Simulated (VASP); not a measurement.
# HfN (I4/mmm) in VASP: single point with PBEsol

Aim: the single point of HfN with PBEsol.

Program: VASP 6.6.1. These are calculated values, not measurements. Logs are shortened: lines on timing, memory, paths and dates and some standing lists are left out, and cuts for length are marked.

## (1) The cell of the first run

The structure is tetragonal, space group I4/mmm (No. 139). Conventional cell: a = 3.291 Å, b = 3.291 Å, c = 4.382 Å, α = 90.00°, β = 90.00°, γ = 90.00°. Hf (site symmetry 4/mmm) has 6 N at 2.19 to 2.33 Å within 2.9 Å. N (site symmetry 4/mmm) has 6 Hf at 2.19 to 2.33 Å within 2.9 Å.

## (2) Single point, PBEsol (strain +0.030 along x and y, -0.030 along z)

File INCAR:

```
SYSTEM = HfN
PREC     = Accurate       ! precision mode
ENCUT    = 600            ! plane-wave cutoff, eV
EDIFF    = 1E-6           ! SCF threshold, eV
ISMEAR   = 0              ! smearing method
SIGMA    = 0.15           ! smearing width, eV
LREAL    = .False.        ! projectors in reciprocal space
LASPH    = .True.         ! aspherical terms in the spheres
NELM     = 120            ! most SCF steps
ALGO     = Normal         ! electronic algorithm
ISIF     = 2              ! what is computed and relaxed
LWAVE    = .False.        ! write WAVECAR
LCHARG   = .False.        ! write CHGCAR
GGA      = PS             ! functional
NBANDS   = 14             ! bands
GGA_COMPAT= .False.
```

File KPOINTS:

```
regular mesh
0
Gamma
  18 18 18
  0 0 0
```

File POSCAR:

```
HfN
1.0
    0.0000000000      2.3267700000      2.1912300000
    2.3267700000      0.0000000000      2.1912300000
    2.3267700000      2.3267700000      0.0000000000
Hf N
1 1
Direct
    0.0000000000      0.0000000000      0.0000000000
    0.5000000000      0.5000000000      0.5000000000
```

Potentials or basis: VASP PAW PBE potentials, release 64 (Hf_pv, N).

Command:

```sh
$ cat potpaw_PBE.64/Hf_pv/POTCAR potpaw_PBE.64/N/POTCAR > POTCAR
$ mpirun -np 1 vasp_std > vasp.out
```

OUTCAR:

```text
SYSTEM = HfN
   PREC = Accurate
   ENCUT = 600
   EDIFF = 1E-6
   ISMEAR = 0
   LREAL = .False.
   LASPH = .True.
   NELM = 120
   ISIF = 2
   GGA = PS

 ion  position               nearest neighbor table
   1  0.000  0.000  0.000-   2 2.19   2 2.19   2 2.33   2 2.33   2 2.33   2 2.33
   2  0.500  0.500  0.500-   1 2.19   1 2.19   1 2.33   1 2.33   1 2.33   1 2.33

  LATTYP: Found a body centered tetragonal cell.
 ALAT       =     3.2905496905
 C/A-ratio  =     1.3318321898

  Lattice vectors:

 A1 = (   0.0000000000,  -2.3267700000,  -2.1912300000)
 A2 = (   0.0000000000,   2.3267700000,  -2.1912300000)
 A3 = (   2.3267700000,   0.0000000000,   2.1912300000)

Analysis of symmetry for initial positions (statically):
=====================================================================
 Subroutine PRICEL returns:
 Original cell was already a primitive cell.

 Routine SETGRP: Setting up the symmetry group for a
 body centered tetragonal supercell.

 Subroutine GETGRP returns: Found 16 space group operations
 (whereof 16 operations were pure point group operations)
 out of a pool of 16 trial point group operations.

The static configuration has the point symmetry D_4h.

Analysis of symmetry for dynamics (positions and initial velocities):
=====================================================================
 Subroutine PRICEL returns:
 Original cell was already a primitive cell.

 Routine SETGRP: Setting up the symmetry group for a
 body centered tetragonal supercell.

 Subroutine GETGRP returns: Found 16 space group operations
 (whereof 16 operations were pure point group operations)
 out of a pool of 16 trial point group operations.

The dynamic configuration has the point symmetry D_4h.

 Subroutine INISYM returns: Found 16 space group operations
 (whereof 16 operations are pure point group operations),
 and found     1 'primitive' translations

----------------------------------------------------------------------------------------

                                     Primitive cell

  volume of cell :      23.7260

  direct lattice vectors                    reciprocal lattice vectors
     0.000000000  2.326770000  2.191230000    -0.214890170  0.214890170  0.228182345
     2.326770000  0.000000000  2.191230000     0.214890170 -0.214890170  0.228182345
     2.326770000  2.326770000  0.000000000     0.214890170  0.214890170 -0.228182345

  length of vectors
     3.196145733  3.196145733  3.290549691     0.380029936  0.380029936  0.380029936

  position of ions in fractional coordinates (direct lattice)
     0.000000000  0.000000000  0.000000000
     0.500000000  0.500000000  0.500000000

  ion indices of the primitive-cell ions
   primitive index   ion index
                 1           1
                 2           2

----------------------------------------------------------------------------------------

 KPOINTS: regular mesh

Automatic generation of k-mesh.
 Grid dimensions read from file:
 generate k-points for:   18   18   18

 Generating k-lattice:

  Cartesian coordinates                     Fractional coordinates (reciprocal lattice)
    -0.011938343  0.011938343  0.012676797     0.055555556  0.000000000  0.000000000
     0.011938343 -0.011938343  0.012676797     0.000000000  0.055555556  0.000000000
     0.011938343  0.011938343 -0.012676797     0.000000000  0.000000000  0.055555556

  Length of vectors
     0.021112774  0.021112774  0.021112774

  Shift w.r.t. Gamma in fractional coordinates (k-lattice)
     0.000000000  0.000000000  0.000000000

 Subroutine IBZKPT returns following result:
 ===========================================

 Found    480 irreducible k-points:

 Following reciprocal coordinates:
            Coordinates               Weight
  0.000000  0.000000  0.000000      1.000000
  0.055556  0.000000  0.000000      8.000000
  0.111111  0.000000  0.000000      8.000000
  0.166667  0.000000  0.000000      8.000000
  0.222222 -0.000000  0.000000      8.000000
  0.277778  0.000000  0.000000      8.000000
[... 16 lines left out ...]
 -0.277778  0.055556  0.000000      8.000000
 -0.222222  0.055556  0.000000      8.000000
 [... further k-points ...]
   k-points           NKPTS =    480   k-points in BZ     NKDIM =    480   number of bands    NBANDS=     14
   number of dos      NEDOS =    301   number of ions     NIONS =      2
   total plane-waves  NPLWV =  21952
   dimension x,y,z NGX =    28 NGY =   28 NGZ =   28
   dimension x,y,z NGXF=    56 NGYF=   56 NGZF=   56
   ions per type =               1   1
   NGX,Y,Z   is equivalent  to a cutoff of  14.56, 14.56, 14.15 a.u.
   NGXF,Y,Z  is equivalent  to a cutoff of  29.13, 29.13, 28.29 a.u.
 SYSTEM =  HfN
   PREC   = accura    normal or accurate (medium, high low for compatibility)
   ISTART =      0    job   : 0-new  1-cont  2-samecut
   ICHARG =      2    charge: 1-file 2-atom 10-const
   ISPIN  =      1    spin polarized calculation?
   LNONCOLLINEAR =      F non collinear calculations
   LSORBIT =      F    spin-orbit coupling
   LASPH  =      T    aspherical Exc in radial PAW
   ENCUT  =  600.0 eV  44.10 Ry    6.64 a.u.   6.38  6.38  6.57*2*pi/ulx,y,z
   NELM   =    120;   NELMIN=  2; NELMDL= -5     # of ELM steps
   EDIFF  = 0.1E-05   stopping-criterion for ELM
   LREAL  =      F    real-space projection
[... 7 lines left out ...]
   TEBEG  =    0.0;   TEEND  =   0.0 temperature during run
   PSTRESS=    0.0 pullay stress
   NELECT =      15.0000    total number of electrons
   NUPDOWN=      -1.0000    fix difference up-down
   EMIN   =  10.00;   EMAX   =-10.00  energy-range for DOS
   EFERMI =   0.00;   METHOD = LEGACY
   ISMEAR =     0;   SIGMA  =   0.15  broadening in eV -4-tet -1-fermi 0-gaus
   EFERMI_NEDOS =   21; number of points for ismear=-14 and -15
   IALGO  =     38    algorithm
   IMIX   =      4    mixing-type and parameters
     AMIX     =   0.40;   BMIX     =  1.00
     AMIX_MAG =   1.60;   BMIX_MAG =  1.00
  volume/ion in A,a.u.               =      11.86        80.06
  Fermi-wavevector in a.u.,A,eV,Ry     =   1.405067  2.655191 26.860793  1.974213
  Thomas-Fermi vector in A             =   2.527565
   LORBIT       =      0    0 simple, 1 ext, 2 COOP (PROOUT), +10 PAW based schemes
   GGA     = PS    functional components
   LHFCALC =     F    Hartree Fock is set to
   AEXX    =    0.0000 exact exchange contribution
   IVDW    =     0    specifies the selected vdW correction
   LEPSILON=     F    determine dielectric tensor
   LRPA    =     F    only Hartree local field effects (RPA)
 non-spin polarized calculation
 Gauss-broadening in eV      SIGMA  =   0.15
  energy-cutoff  :      600.00
  volume of cell :       23.73
 maximum number of plane-waves:       821
 NGX is ok and might be reduce to    28

 number of electron      15.0000000 magnetization

 Free energy of the ion-electron system (eV)
  ---------------------------------------------------
  ext. energy  EPLUGINS =         0.00000000
  ---------------------------------------------------
  free energy    TOTEN  =       -22.87495259 eV

  energy without entropy =      -22.86869203  energy(sigma->0) =      -22.87182231

 E-fermi :   7.9458     XC(G=0): -12.7378

 val. band max:        7.9419021972   @ k =  -0.1667   0.0556   0.0000
 cond. band min:       7.9504471061   @ k =   0.5000   0.1667   0.3333
 fundamental gap:      0.0085449089
 Fermi energy:         7.9457571489

 k-point     1 :       0.0000    0.0000    0.0000
  band No.  band energies     occupation
      1     -23.2310      2.00000
      2     -23.2310      2.00000
      3     -23.1782      2.00000
      4      -9.3353      2.00000
      5       4.9023      2.00000
      6       4.9023      2.00000
      7       5.2014      2.00000
      8       7.4023      2.00000
      9       7.4023      2.00000
     10       8.0419      0.36488
     11       8.7212      0.00000
     12       9.3876      0.00000
     13      11.1061      0.00000
     14      17.4552      0.00000

 k-point     2 :       0.0556    0.0000    0.0000
  band No.  band energies     occupation
      1     -23.2520      2.00000
      2     -23.2346      2.00000
      3     -23.1876      2.00000
      4      -9.2662      2.00000
      5       4.5995      2.00000
      6       4.7121      2.00000
      7       4.9830      2.00000
      8       7.5190      1.99994
      9       7.5263      1.99992
     10       8.1040      0.13583
     11       8.9825      0.00000
     12       9.6144      0.00000
     13      11.3379      0.00000
     14      17.6921      0.00000

 k-point     3 :       0.1111    0.0000    0.0000
  band No.  band energies     occupation
      1     -23.3271      2.00000
      2     -23.2450      2.00000
      3     -23.1989      2.00000
      4      -9.0656      2.00000
      5       3.8638      2.00000
      6       4.2609      2.00000
      7       4.4962      2.00000
      8       7.7509      1.93387
      9       7.8451      1.65748
     10       8.2654      0.00258
     11       9.6559      0.00000
     12      10.2215      0.00000
     13      11.9581      0.00000
     14      18.3598      0.00000

 k-point     4 :       0.1667    0.0000    0.0000
  band No.  band energies     occupation
      1     -23.4483      2.00000
      2     -23.2608      2.00000
      3     -23.2071      2.00000
      4      -8.7525      2.00000
      5       2.9646      2.00000
      6       3.7239      2.00000
      7       3.9209      2.00000
      8       8.0017      0.59792
      9       8.3062      0.00068
     10       8.5678      0.00000
     11      10.5186      0.00000
     12      11.0658      0.00000
     13      12.8152      0.00000
     14      19.3239      0.00000

 k-point     5 :       0.2222   -0.0000    0.0000
  band No.  band energies     occupation
      1     -23.5947      2.00000
      2     -23.2802      2.00000
      3     -23.2151      2.00000
      4      -8.3558      2.00000
      5       2.0425      2.00000
      6       3.2006      2.00000
      7       3.3555      2.00000
      8       8.2970      0.00093
      9       8.8919      0.00000
     10       9.0222      0.00000
     11      11.4176      0.00000
[... 276 lines left out ...]
 k-point    22 :      -0.3333    0.0556    0.0000
  band No.  band energies     occupation
      1     -23.9080      2.00000
      2     -23.3187      2.00000
      3     -23.2614      2.00000
      4      -7.4030      2.00000
      5       0.2310      2.00000
      6       2.2190      2.00000
      7       2.5737      2.00000
      8       9.2527      0.00000
      9      10.1806      0.00000
     10      10.8311      0.00000
     11      13.1483      0.00000
     12      14.7120      0.00000
     13      15.1020      0.00000
     14      19.6334      0.00000

 k-point    23 :      -0.2778    0.0556    0.0000
  band No.  band energies     occupation
      1     -23.7793      2.00000
      2     -23.2981      2.00000
      3     -23.2555      2.00000
      4      -7.8237      2.00000
      5       0.9053      2.00000
      6       2.5300      2.00000
      7       3.0035      2.00000
      8       8.6769      0.00000
      9       9.4329      0.00000
     10      10.3354      0.00000
     11      12.7783      0.00000
     12      13.8356      0.00000
     13      14.1256      0.00000
     14      20.0253      0.00000

 k-point    24 :      -0.2222    0.0556    0.0000
  band No.  band energies     occupation
      1     -23.6347      2.00000
      2     -23.2770      2.00000
      3     -23.2462      2.00000
      4      -8.2516      2.00000
      5       1.6778      2.00000
      6       2.9337      2.00000
      7       3.5098      2.00000
      8       8.2460      0.00465
      9       8.7527      0.00000
     10       9.7810      0.00000
     11      12.1119      0.00000
     12      12.8677      0.00000
     13      13.1331      0.00000
     14      20.0815      0.00000

 [... further k-points ...]

------------------------ aborting loop because EDIFF is reached ----------------------------------------

  FORCE on cell =-STRESS in cart. coord.  units (eV):
  Direction    XX          YY          ZZ          XY          YZ          ZX
  --------------------------------------------------------------------------------------
  -------------------------------------------------------------------------------------
  Total       -2.9310372     -2.9310372      1.2793530      0.0000000     -0.0000000     -0.0000000
  in kB     -197.9279129   -197.9279129     86.3925100      0.0000000     -0.0000000     -0.0000000
  external PRESSURE =    -103.1544386 kB  Pullay stress =       0.0000000 kB

 VOLUME and BASIS-vectors are now :
 -----------------------------------------------------------------------------
  energy-cutoff  :      600.00
  volume of cell :       23.73
      direct lattice vectors                 reciprocal lattice vectors
     0.000000000  2.326770000  2.191230000    -0.214890170  0.214890170  0.228182345
     2.326770000  0.000000000  2.191230000     0.214890170 -0.214890170  0.228182345
     2.326770000  2.326770000  0.000000000     0.214890170  0.214890170 -0.228182345

 POSITION                                       TOTAL-FORCE (eV/Angst)
 -----------------------------------------------------------------------------------
      0.00000      0.00000      0.00000        -0.000000     -0.000000      0.000000
      2.32677      2.32677      2.19123         0.000000      0.000000      0.000000
 -----------------------------------------------------------------------------------
    total drift:                                0.000000      0.000000      0.000000

  FREE ENERGIE OF THE ION-ELECTRON SYSTEM (eV)
  ---------------------------------------------------
  free  energy   TOTEN  =       -22.8749525893 eV

  energy  without entropy=      -22.8686920311  energy(sigma->0) =      -22.87182231
```

Wall time 2.4 min (1 thread of Intel Xeon 8259CL, shared host); peak memory 0.34 GiB.

What came out:

```
Free energy            : -22.8750 eV
Pressure               : -10.3 GPa
Band gap on the k mesh : zero (an odd number of electrons rules out a gap without spin polarisation)
```

Stress tensor (GPa, compression positive):
```
-19.79   0.00   0.00
  0.00 -19.79   0.00
  0.00   0.00   8.64
```

Caveat: the cell differs from its parent crystal (strain +0.030 along x and y, -0.030 along z); the stress differs along the axes, from -20 to 9 GPa; the PAW data sets were made with another functional, which shifts forces and pressure a little; spin-orbit coupling is left out, which moves the levels of the heavy elements; an odd number of electrons without spin polarisation forces a metal; a magnetic or distorted state may lie lower.
